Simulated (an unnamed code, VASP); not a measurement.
## One calculation of Be3TeSe2, two programs

INCAR

```
SYSTEM = Be3TeSe2
PREC = Accurate
ENCUT = 600
EDIFF = 1E-7
ISMEAR = 0
SIGMA = 0.15
LREAL = .FALSE.
LASPH = .TRUE.
NELM = 120
ALGO = Normal
ISIF = 3
LWAVE = .FALSE.
LCHARG = .FALSE.
GGA = PE
IBRION = 2
NSW = 36
EDIFFG = -0.08
GGA_COMPAT = .FALSE.
NELMIN = 4
```

KPOINTS

```
Automatic mesh
0
G
  3 3 3
  0 0 0
```

Contents of POSCAR:

```
Be3TeSe2
1.0
   -3.1481303600      3.1481303600      3.4998412500
    3.1481303600     -3.1481303600      3.4998412500
    3.1481303600      3.1481303600     -3.4998412500
Be Te Se
3 1 2
Direct
    0.7500000000      0.2500000000      0.5000000000
    0.2500000000      0.7500000000      0.5000000000
    0.0000000000      0.0000000000      0.0000000000
    0.5000000000      0.5000000000      0.0000000000
    0.5000000000      0.0000000000      0.5000000000
    0.0000000000      0.5000000000      0.5000000000
```

Input for the unnamed code:

```yaml
crystal:
  lattice:
    - [-3.14813036, 3.14813036, 3.49984125]
    - [3.14813036, -3.14813036, 3.49984125]
    - [3.14813036, 3.14813036, -3.49984125]
  atoms:
    - { symbol: Be, position: [0.75, 0.25, 0.5] }
    - { symbol: Be, position: [0.25, 0.75, 0.5] }
    - { symbol: Be, position: [0.0, 0.0, 0.0] }
    - { symbol: Te, position: [0.5, 0.5, 0.0] }
    - { symbol: Se, position: [0.5, 0.0, 0.5] }
    - { symbol: Se, position: [0.0, 0.5, 0.5] }
basis:
  ecutwfc: 420
kpoints:
  mp_grid: { grid: [3, 3, 3] }
hamiltonian:
  xc: pbe
scf:
  occupations: { method: gaussian, width: 0.15 }
  lower_state_search: "off"
output:
  forces: true
  stress: true
  eigenvalues: true
relax:
  adjacent_minimum: "off"
  f_tol: 0.08
  max_steps: 16
  cell: { stress_tol: 0.8 }
```

Alike in both runs: task relaxation of cell and atoms; functional PBE; k mesh 3 × 3 × 3; occupations gaussian, width 0.15 eV; no spin polarisation.

|  | VASP | unnamed code |
| --- | --- | --- |
| version | VASP 6.6.1 | unnamed code |
| potentials or method | VASP PAW PBE potentials, release 64 (Be, Te, Se), cutoff 600 eV | scalar-relativistic, plane waves, PAW |
| valence electrons in the cell | 24 | 54 |

The unnamed code gave:

- gap on the k mesh at the Fermi level, each at its own relaxed structure (eV): none
- relaxed volume (Å³/atom): 28.18
- relaxed length of the cell vector where the two differ most in proportion (Å): 6.082

Task: What did VASP give for the same quantities?

Result: gap on the k mesh at the Fermi level, each at its own relaxed structure (eV): none; relaxed volume (Å³/atom): 28.34; relaxed length of the cell vector where the two differ most in proportion (Å): 6.093.

A gap of «none» marks a metal or a gap that the smearing closes. VASP's potentials hold 24 valence electrons a cell and the unnamed code's 54, so a difference there can come from the potentials and not from the codes.

The k mesh is coarse, so the values compare programs but aren't converged. Neither program's run includes spin-orbit coupling. Noted on VASP's run: the volume moved by over 15 %.

Time and hardware:

- unnamed code: 8.3 s of wall time on 1 thread of an Intel Xeon Platinum 8559C (Emerald Rapids), started by `dft run input.yaml --threads 1 --pin off --max-ram 2560MiB --backend cpu --events-out ev --progress --plain --runs-dir out`.

Each time is that of a single run on a shared host, so it is rough. The unnamed code's time covers its whole relaxation, of 6 steps. The unnamed code was a development build.
